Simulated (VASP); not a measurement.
# YbBi (P6_3/mmc) in VASP: single point with PBE

Aim: the single point of YbBi with PBE.

All numbers are computed with VASP 6.6.1; they aren't measurements. Logs are shortened: lines on timing, memory, paths and dates and some standing lists are left out, and cuts for length are marked.

## Step 1: The cell of the first run

The structure is hexagonal, space group P6_3/mmc (No. 194). Conventional cell: a = 4.811 Å, b = 4.811 Å, c = 6.803 Å, α = 90.00°, β = 90.00°, γ = 120.00°. Yb (site symmetry -6m2) has 6 Bi at 3.26 Å and 6 Yb at 4.39 Å within 4.4 Å. Within 4.3 Å of Bi (site symmetry -3m) lie 6 Yb at 3.26 Å and 2 Bi at 3.40 Å.

## Step 2: Single point, PBE

The input, INCAR:

```
PREC     = Accurate       # precision mode
ENCUT    = 690            # plane-wave cutoff, eV
EDIFF    = 1E-6           # SCF threshold, eV
ISMEAR   = 0              # smearing method
SIGMA    = 0.05           # smearing width, eV
LREAL    = False          # projectors in reciprocal space
LASPH    = True           # aspherical terms in the spheres
NELM     = 300            # most SCF steps
ALGO     = All            # electronic algorithm
ISIF     = 2              # what is computed and relaxed
LWAVE    = False          # write WAVECAR
LCHARG   = False          # write CHGCAR
GGA      = PE             # functional
NBANDS   = 47             # bands
GGA_COMPAT= False        
LMAXMIX  = 6              # l up to which the mixer works
ISEARCH  = 1            
KPAR     = 4
```

The input, KPOINTS:

```
Automatic mesh
0
Gamma
  8 8 6
```

The input, POSCAR:

```
YbBi
1.0
    4.8105136792      0.0000000000      0.0000000000
   -2.4052568396      4.1660270515      0.0000000000
    0.0000000000      0.0000000000      6.8025551369
Yb Bi
2 2
Direct
    0.3333333333      0.6666666667      0.2500000000
    0.6666666667      0.3333333333      0.7500000000
    0.0000000000      0.0000000000      0.0000000000
    0.0000000000      0.0000000000      0.5000000000
```

Potentials or basis: VASP PAW PBE potentials, release 64 (Yb, Bi_d).

The run is started by

```console
cat potpaw_PBE.64/Yb/POTCAR potpaw_PBE.64/Bi_d/POTCAR > POTCAR
mpirun -np 4 vasp_std > vasp.out
```

OUTCAR:

```text
PREC = Accurate
   ENCUT = 690
   EDIFF = 1E-6
   ISMEAR = 0
   LREAL = False
   LASPH = True
   NELM = 300
   ISIF = 2
   GGA = PE

 ion  position               nearest neighbor table
   1  0.333  0.667  0.250-   3 3.26   4 3.26   3 3.26   4 3.26   3 3.26   4 3.26
   2  0.667  0.333  0.750-   3 3.26   4 3.26   3 3.26   4 3.26   3 3.26   4 3.26
   3  0.000  0.000  0.000-   1 3.26   2 3.26   2 3.26   1 3.26   2 3.26   1 3.26   4 3.40   4 3.40

   4  0.000  0.000  0.500-   1 3.26   2 3.26   2 3.26   1 3.26   2 3.26   1 3.26   3 3.40   3 3.40

  LATTYP: Found a hexagonal cell.
 ALAT       =     4.8105136792
 C/A-ratio  =     1.4141016096

  Lattice vectors:

 A1 = (   4.8105136792,   0.0000000000,   0.0000000000)
 A2 = (  -2.4052568396,   4.1660270515,   0.0000000000)
 A3 = (   0.0000000000,   0.0000000000,   6.8025551369)

Analysis of symmetry for initial positions (statically):
=====================================================================
 Subroutine PRICEL returns:
 Original cell was already a primitive cell.

 Routine SETGRP: Setting up the symmetry group for a
 hexagonal supercell.

 Subroutine GETGRP returns: Found 24 space group operations
 (whereof 12 operations were pure point group operations)
 out of a pool of 24 trial point group operations.

The static configuration has the point symmetry D_3d.
 The point group associated with its full space group is D_6h.

Analysis of symmetry for dynamics (positions and initial velocities):
=====================================================================
 Subroutine PRICEL returns:
 Original cell was already a primitive cell.

 Routine SETGRP: Setting up the symmetry group for a
 hexagonal supercell.

 Subroutine GETGRP returns: Found 24 space group operations
 (whereof 12 operations were pure point group operations)
 out of a pool of 24 trial point group operations.

The dynamic configuration has the point symmetry D_3d.
 The point group associated with its full space group is D_6h.

 Subroutine INISYM returns: Found 24 space group operations
 (whereof 12 operations are pure point group operations),
 and found     1 'primitive' translations

----------------------------------------------------------------------------------------

                                     Primitive cell

  volume of cell :     136.3282

[... 91 lines left out ...]
   NELM   =    300;   NELMIN=  2; NELMDL= -5     # of ELM steps
   EDIFF  = 0.1E-05   stopping-criterion for ELM
   LREAL  =      F    real-space projection
   EDIFFG = 0.1E-04   stopping-criterion for IOM
   NSW    =      0    number of steps for IOM
   IBRION =     -1    ionic relax: 0-MD 1-quasi-New 2-CG
   NFREE  =      0    steps in history (QN), initial steepest desc. (CG)
   ISIF   =      2    stress and relaxation
   ISYM   =      2    0-nonsym 1-usesym 2-fastsym
   POTIM  = 0.5000    time-step for ionic-motion
   TEBEG  =    0.0;   TEEND  =   0.0 temperature during run
   PSTRESS=    0.0 pullay stress
   NELECT =      78.0000    total number of electrons
   NUPDOWN=      -1.0000    fix difference up-down
   EMIN   =  10.00;   EMAX   =-10.00  energy-range for DOS
   EFERMI =   0.00;   METHOD = LEGACY
   ISMEAR =     0;   SIGMA  =   0.05  broadening in eV -4-tet -1-fermi 0-gaus
   EFERMI_NEDOS =   21; number of points for ismear=-14 and -15
   IALGO  =     58    algorithm
   IMIX   =      4    mixing-type and parameters
     AMIX     =   0.40;   BMIX     =  1.00
     AMIX_MAG =   1.60;   BMIX_MAG =  1.00
  volume/ion in A,a.u.               =      34.08       230.00
  Fermi-wavevector in a.u.,A,eV,Ry     =   1.359078  2.568286 25.131239  1.847094
  Thomas-Fermi vector in A             =   2.485857
   LORBIT       =      0    0 simple, 1 ext, 2 COOP (PROOUT), +10 PAW based schemes
   GGA     = PE    functional components
   LHFCALC =     F    Hartree Fock is set to
   AEXX    =    0.0000 exact exchange contribution
   IVDW    =     0    specifies the selected vdW correction
   LEPSILON=     F    determine dielectric tensor
   LRPA    =     F    only Hartree local field effects (RPA)
 non-spin polarized calculation
 Gauss-broadening in eV      SIGMA  =   0.05
  energy-cutoff  :      690.00
  volume of cell :      136.33
 maximum number of plane-waves:      5639
 NGX is ok and might be reduce to    42

 number of electron      78.0000007 magnetization

 Free energy of the ion-electron system (eV)
  ---------------------------------------------------
  ext. energy  EPLUGINS =         0.00000000
  ---------------------------------------------------
  free energy    TOTEN  =       -17.73493805 eV

  energy without entropy =      -17.72974532  energy(sigma->0) =      -17.73234168

 E-fermi :   4.0249     XC(G=0):  -9.5518

 val. band max:        4.0098062975   @ k =   0.1250   0.0000   0.3333
 cond. band min:       4.0335327236   @ k =   0.1250   0.1250   0.0000
 fundamental gap:      0.0237264261
 Fermi energy:         4.0248829288

 k-point     1 :       0.0000    0.0000    0.0000
  band No.  band energies     occupation
      1     -47.5663      2.00000
      2     -47.5651      2.00000
      3     -19.9806      2.00000
      4     -19.9806      2.00000
      5     -19.9616      2.00000
      6     -19.9377      2.00000
[... 1189 lines left out ...]
     46       7.8306      0.00000
     47       8.4613      0.00000

 [... further k-points ...]

------------------------ aborting loop because EDIFF is reached ----------------------------------------

  FORCE on cell =-STRESS in cart. coord.  units (eV):
  Direction    XX          YY          ZZ          XY          YZ          ZX
  --------------------------------------------------------------------------------------
  -------------------------------------------------------------------------------------
  Total       -0.1801246     -0.1801246     -0.0636435      0.0000000      0.0000000      0.0000000
  in kB       -2.1168886     -2.1168886     -0.7479613      0.0000000      0.0000000      0.0000000
  external PRESSURE =      -1.6605795 kB  Pullay stress =       0.0000000 kB

 VOLUME and BASIS-vectors are now :
 -----------------------------------------------------------------------------
  energy-cutoff  :      690.00
  volume of cell :      136.33
      direct lattice vectors                 reciprocal lattice vectors
     4.810513679  0.000000000  0.000000000     0.207878008  0.120018424  0.000000000
    -2.405256840  4.166027052  0.000000000     0.000000000  0.240036847  0.000000000
     0.000000000  0.000000000  6.802555137     0.000000000  0.000000000  0.147003586

 POSITION                                       TOTAL-FORCE (eV/Angst)
 -----------------------------------------------------------------------------------
     -0.00000      2.77735      1.70064         0.000000      0.000000      0.000000
      2.40526      1.38868      5.10192        -0.000000      0.000000      0.000000
      0.00000      0.00000      0.00000         0.000000      0.000000      0.000000
      0.00000      0.00000      3.40128         0.000000      0.000000      0.000000
 -----------------------------------------------------------------------------------
    total drift:                                0.000000     -0.000000      0.000000

  FREE ENERGIE OF THE ION-ELECTRON SYSTEM (eV)
  ---------------------------------------------------
  free  energy   TOTEN  =       -17.7349380465 eV

  energy  without entropy=      -17.7297427868  energy(sigma->0) =      -17.73234042
```

OSZICAR:

```text
N       E                     dE             d eps       ncg     rms           ort
DAV:   1     0.861972808631E+03    0.86197E+03   -0.36978E+04  1880   0.130E+04
DAV:   2     0.176098389262E+03   -0.68587E+03   -0.65308E+03  1880   0.155E+03
DAV:   3     0.105594067719E+02   -0.16554E+03   -0.16249E+03  1880   0.370E+02
[... 49 lines left out ...]
CGA:  53    -0.177349336045E+02   -0.10926E-05   -0.11272E-05  1880   0.309E-05   0.417E-06
CGA:  54    -0.177349349271E+02   -0.13226E-05   -0.13029E-05  1880   0.433E-05   0.155E-06
CGA:  55    -0.177349357700E+02   -0.84298E-06   -0.74429E-06  1880   0.416E-05  -0.809E-06
CGA:  56    -0.177349372693E+02   -0.14992E-05   -0.15237E-05  1880   0.319E-05  -0.145E-06
CGA:  57    -0.177349380465E+02   -0.77721E-06   -0.78887E-06  1880   0.404E-05   0.339E-06
   1 F= -.17734938E+02 E0= -.17732340E+02  d E =-.519526E-02
```

stdout:

```text
POSCAR found type information on POSCAR YbBi
 POSCAR found :  2 types and       4 ions
 scaLAPACK will be used
 LDA part: xc-table for (Slater+PW92), standard interpolation
 POSCAR, INCAR and KPOINTS ok, starting setup
[... 97 lines left out ...]
 gam= 0.546 trial= 0.547  step=  0.5861 mean=  0.5471
 gam= 0.723 g(H,U,f)=  0.280E-05 0.880E-06 0.222E-07 ort(H,U,f) = 0.114E-05-0.503E-06-0.816E-10
 gam= 0.723 trial= 0.551  step=  0.6658 mean=  0.5510
  final corrected         step=  0.6022 harm=  0.5455 4th-ord=  0.6022
  steps along line     -0.55095E-04   0.55095E-04   0.55095E+00   0.66573E+00   0.66584E+00
  energies along line   0.22949E-09  -0.22949E-09  -0.13454E-05  -0.13332E-05  -0.13331E-05
 trl  51    -0.177349324927E+02   -0.13331E-05   -0.13612E-05  1880   0.417E-05  -0.918E-06
 gam= 1.773 g(H,U,f)=  0.448E-05 0.201E-05 0.796E-07 ort(H,U,f) = 0.601E-06-0.988E-06-0.427E-07
 gam= 1.773 trial= 0.562  ste
```

Run time: 7.2 min. Hardware: 4 MPI ranks of Intel Xeon Platinum 8259CL at 2.50GHz (Skylake/Cascade Lake), shared host; peak memory 0.9 GiB.

What came out:

- Free energy: -17.7349 eV
- Pressure: -0.2 GPa
- Band gap on the k mesh: zero (bands 39 and 40 overlap by 0.57 eV)

Caveat: spin-orbit coupling is left out, which moves the levels of the heavy elements.

The gap in the log of VASP goes by the Fermi energy; the results here count the filled bands.